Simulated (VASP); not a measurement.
# CaF2 (Fm-3m) in VASP: notebook, part 2 of 2

VASP 6.6.1. Earlier steps stand in the parts before.

### Step 3. Single point, PBEsol

File INCAR:

```
ALGO = Normal
EDIFF = 1E-6
ENCUT = 600
GGA = PS
GGA_COMPAT = F
ISIF = 2
ISMEAR = 0
LASPH = T
LCHARG = T
LELF = T
LREAL = F
LVHAR = T
LWAVE = F
NBANDS = 46
NELM = 120
PREC = Accurate
SIGMA = 0.02
```

File KPOINTS:

```
k-points
0
Gamma
  9 9 4
```

File POSCAR:

```
CaF2
1.0
    3.8325187762      0.0000000000      0.0000000000
   -1.9162593881      3.3190586206      0.0000000000
    0.0000000000      0.0000000000      9.3877154000
F Ca
6 3
Direct
    0.0000000000      0.0000000000      0.0000010333
    0.3333333333      0.6666666667      0.1666656333
    0.6666666667      0.3333333333      0.3333343667
    0.0000000000      0.0000000000      0.4999989667
    0.3333333333      0.6666666667      0.6666677000
    0.6666666667      0.3333333333      0.8333323000
    0.6666666667      0.3333333333      0.0833333333
    0.3333333333      0.6666666667      0.4166666667
    0.0000000000      0.0000000000      0.7500000000
```

Potentials or basis: VASP PAW PBE potentials, release 64 (F, Ca_sv).

Command:

```console
$ cat potpaw_PBE.64/F/POTCAR potpaw_PBE.64/Ca_sv/POTCAR > POTCAR
$ mpirun -np 1 vasp_std > vasp.out
```

OUTCAR:

```text
EDIFF = 1E-6
   ENCUT = 600
   GGA = PS
   ISIF = 2
   ISMEAR = 0
   LASPH = T
   LREAL = F
   NELM = 120
   PREC = Accurate

 ion  position               nearest neighbor table
   1  0.000  0.000  0.000-   7 2.35   7 2.35   7 2.35   9 2.35
   2  0.333  0.667  0.167-   7 2.35   7 2.35   7 2.35   8 2.35
   3  0.667  0.333  0.333-   8 2.35   8 2.35   8 2.35   7 2.35
   4  0.000  0.000  0.500-   8 2.35   8 2.35   8 2.35   9 2.35
   5  0.333  0.667  0.667-   9 2.35   9 2.35   9 2.35   8 2.35
   6  0.667  0.333  0.833-   9 2.35   9 2.35   9 2.35   7 2.35
   7  0.667  0.333  0.083-   2 2.35   1 2.35   2 2.35   1 2.35   1 2.35   2 2.35   6 2.35   3 2.35

   8  0.333  0.667  0.417-   3 2.35   4 2.35   3 2.35   4 2.35   4 2.35   3 2.35   5 2.35   2 2.35

   9  0.000  0.000  0.750-   5 2.35   6 2.35   5 2.35   6 2.35   6 2.35   5 2.35   1 2.35   4 2.35

  LATTYP: Found a hexagonal cell.
 ALAT       =     3.8325187762
 C/A-ratio  =     2.4494897346

  Lattice vectors:

 A1 = (   3.8325187762,   0.0000000000,   0.0000000000)
 A2 = (  -1.9162593881,   3.3190586206,   0.0000000000)
 A3 = (   0.0000000000,   0.0000000000,   9.3877154000)

Analysis of symmetry for initial positions (statically):
=====================================================================
 Subroutine PRICEL returns following result:

  LATTYP: Found a face centered cubic cell.
 ALAT       =     5.4200000187

  Lattice vectors:

 A1 = (   1.9162593879,  -1.1063528734,  -3.1292384664)
 A2 = (   3.8325187756,   0.0000000003,   0.0000000009)
 A3 = (   1.9162593881,  -3.3190586206,   0.0000000000)

   3 primitive cells build up your supercell.

 Routine SETGRP: Setting up the symmetry group for a
 hexagonal supercell.

 Subroutine GETGRP returns: Found 12 space group operations
 (whereof  6 operations were pure point group operations)
 out of a pool of 24 trial point group operations.

The static configuration has the point symmetry C_3v.
 The point group associated with its full space group is D_3d.

Analysis of symmetry for dynamics (positions and initial velocities):
=====================================================================
 Subroutine PRICEL returns following result:

  LATTYP: Found a face centered cubic cell.
 ALAT       =     5.4200000187

  Lattice vectors:

 A1 = (   1.9162593879,  -1.1063528734,  -3.1292384664)
 A2 = (   3.8325187756,   0.0000000003,   0.0000000009)
 A3 = (   1.9162593881,  -3.3190586206,   0.0000000000)

   3 primitive cells build up your supercell.

 Routine SETGRP: Setting up the symmetry group for a
 hexagonal supercell.

 Subroutine GETGRP returns: Found 12 space group operations
 (whereof  6 operations were pure point group operations)
 out of a pool of 24 trial point group operations.

The dynamic configuration has the point symmetry C_3v.
[... 44 lines left out ...]
     0.000000000  0.000000000  0.026630547     0.000000000  0.000000000  0.250000000

  Length of vectors
     0.033476694  0.033476694  0.026630547

  Shift w.r.t. Gamma in fractional coordinates (k-lattice)
     0.000000000  0.000000000  0.000000000

 Subroutine IBZKPT returns following result:
 ===========================================

 Found     43 irreducible k-points:

 Following reciprocal coordinates:
            Coordinates               Weight
  0.000000  0.000000  0.000000      1.000000
  0.111111 -0.000000  0.000000      6.000000
  0.222222  0.000000  0.000000      6.000000
  0.333333  0.000000  0.000000      6.000000
  0.444444  0.000000  0.000000      6.000000
  0.111111  0.111111  0.000000      6.000000
[... 16 lines left out ...]
  0.222222  0.111111  0.250000     12.000000
 -0.111111  0.333333  0.250000     12.000000
 [... further k-points ...]
   k-points           NKPTS =     43   k-points in BZ     NKDIM =     43   number of bands    NBANDS=     46
   number of dos      NEDOS =    301   number of ions     NIONS =      9
   total plane-waves  NPLWV =  81920
   dimension x,y,z NGX =    32 NGY =   32 NGZ =   80
   dimension x,y,z NGXF=    64 NGYF=   64 NGZF=  160
   ions per type =               6   3
   NGX,Y,Z   is equivalent  to a cutoff of  13.88, 13.88, 14.17 a.u.
   NGXF,Y,Z  is equivalent  to a cutoff of  27.76, 27.76, 28.33 a.u.
 SYSTEM =  unknown system
   PREC   = accura    normal or accurate (medium, high low for compatibility)
   ISTART =      0    job   : 0-new  1-cont  2-samecut
   ICHARG =      2    charge: 1-file 2-atom 10-const
   ISPIN  =      1    spin polarized calculation?
   LNONCOLLINEAR =      F non collinear calculations
   LSORBIT =      F    spin-orbit coupling
   LASPH  =      T    aspherical Exc in radial PAW
   ENCUT  =  600.0 eV  44.10 Ry    6.64 a.u.   7.65  7.65 18.75*2*pi/ulx,y,z
   NELM   =    120;   NELMIN=  2; NELMDL= -5     # of ELM steps
   EDIFF  = 0.1E-05   stopping-criterion for ELM
   LREAL  =      F    real-space projection
   EDIFFG = 0.1E-04   stopping-criterion for IOM
   NSW    =      0    number of steps for IOM
   IBRION =     -1    ionic relax: 0-MD 1-quasi-New 2-CG
   NFREE  =      0    steps in history (QN), initial steepest desc. (CG)
   ISIF   =      2    stress and relaxation
   ISYM   =      2    0-nonsym 1-usesym 2-fastsym
   POTIM  = 0.5000    time-step for ionic-motion
   TEBEG  =    0.0;   TEEND  =   0.0 temperature during run
   PSTRESS=    0.0 pullay stress
   NELECT =      72.0000    total number of electrons
   NUPDOWN=      -1.0000    fix difference up-down
   EMIN   =  10.00;   EMAX   =-10.00  energy-range for DOS
   EFERMI =   0.00;   METHOD = LEGACY
   ISMEAR =     0;   SIGMA  =   0.02  broadening in eV -4-tet -1-fermi 0-gaus
   EFERMI_NEDOS =   21; number of points for ismear=-14 and -15
   IALGO  =     38    algorithm
   IMIX   =      4    mixing-type and parameters
     AMIX     =   0.40;   BMIX     =  1.00
     AMIX_MAG =   1.60;   BMIX_MAG =  1.00
  volume/ion in A,a.u.               =      13.27        89.54
  Fermi-wavevector in a.u.,A,eV,Ry     =   1.383033  2.613554 26.024965  1.912781
  Thomas-Fermi vector in A             =   2.507669
   LORBIT       =      0    0 simple, 1 ext, 2 COOP (PROOUT), +10 PAW based schemes
   GGA     = PS    functional components
   LHFCALC =     F    Hartree Fock is set to
   AEXX    =    0.0000 exact exchange contribution
   IVDW    =     0    specifies the selected vdW correction
   LEPSILON=     F    determine dielectric tensor
   LRPA    =     F    only Hartree local field effects (RPA)
 non-spin polarized calculation
 Gauss-broadening in eV      SIGMA  =   0.02
  energy-cutoff  :      600.00
  volume of cell :      119.42
 maximum number of plane-waves:      4015
 NGX is ok and might be reduce to    32
   NGX = 15   NGY = 15   NGZ = 37

 number of electron      72.0000003 magnetization

 Free energy of the ion-electron system (eV)
  ---------------------------------------------------
  ext. energy  EPLUGINS =         0.00000000
  ---------------------------------------------------
  free energy    TOTEN  =       -53.71334952 eV

  energy without entropy =      -53.71334952  energy(sigma->0) =      -53.71334952

 E-fermi :  -0.8424     XC(G=0): -10.0175

 val. band max:       -0.9796203587   @ k =   0.4444   0.1111   0.0000
 cond. band min:       6.2665233935   @ k =   0.0000   0.0000   0.0000
 fundamental gap:      7.2461437522
 Fermi energy:        -0.8423846699

 k-point     1 :       0.0000    0.0000    0.0000
  band No.  band energies     occupation
      1     -36.6615      2.00000
      2     -36.6316      2.00000
      3     -36.6316      2.00000
      4     -20.9819      2.00000
      5     -20.9819      2.00000
      6     -20.8413      2.00000
[... 1165 lines left out ...]
     45       9.0175      0.00000
     46       9.4148      0.00000

 [... further k-points ...]
[... 5 lines left out ...]
  --------------------------------------------------------------------------------------
  -------------------------------------------------------------------------------------
  Total        0.1879743      0.1879743      0.1878427      0.0000000      0.0000000      0.0000000
  in kB        2.5220278      2.5220278      2.5202624      0.0000000      0.0000000      0.0000000
  external PRESSURE =       2.5214394 kB  Pullay stress =       0.0000000 kB

 VOLUME and BASIS-vectors are now :
 -----------------------------------------------------------------------------
  energy-cutoff  :      600.00
  volume of cell :      119.42
      direct lattice vectors                 reciprocal lattice vectors
     3.832518776  0.000000000  0.000000000     0.260925010  0.150645125  0.000000000
    -1.916259388  3.319058621  0.000000000     0.000000000  0.301290250  0.000000000
     0.000000000  0.000000000  9.387715400     0.000000000  0.000000000  0.106522190

 POSITION                                       TOTAL-FORCE (eV/Angst)
 -----------------------------------------------------------------------------------
      0.00000      0.00000      0.00001         0.000000      0.000000     -0.000071
     -0.00000      2.21271      1.56461        -0.000000      0.000000      0.000071
      1.91626      1.10635      3.12925         0.000000     -0.000000     -0.000071
      0.00000      0.00000      4.69385        -0.000000     -0.000000      0.000071
     -0.00000      2.21271      6.25849         0.000000      0.000000     -0.000071
      1.91626      1.10635      7.82309        -0.000000     -0.000000      0.000071
      1.91626      1.10635      0.78231         0.000000      0.000000     -0.000000
     -0.00000      2.21271      3.91155         0.000000     -0.000000     -0.000000
      0.00000      0.00000      7.04079         0.000000     -0.000000     -0.000000
 -----------------------------------------------------------------------------------
    total drift:                               -0.000000      0.000000     -0.000004

  FREE ENERGIE OF THE ION-ELECTRON SYSTEM (eV)
  ---------------------------------------------------
  free  energy   TOTEN  =       -53.7133495230 eV

  energy  without entropy=      -53.7133495230  energy(sigma->0) =      -53.71334952
```

It took 6.5 min on 1 thread of Oxide Virtual Turin-like, shared host; peak memory 0.36 GiB.

What came out:

- Free energy: -53.7133 eV
- Pressure: 0.3 GPa
- Band gap on the k mesh: 7.25 eV

Caveat: the PAW data sets were made with another functional, which shifts forces and pressure a little. A k mesh can miss the band edges.
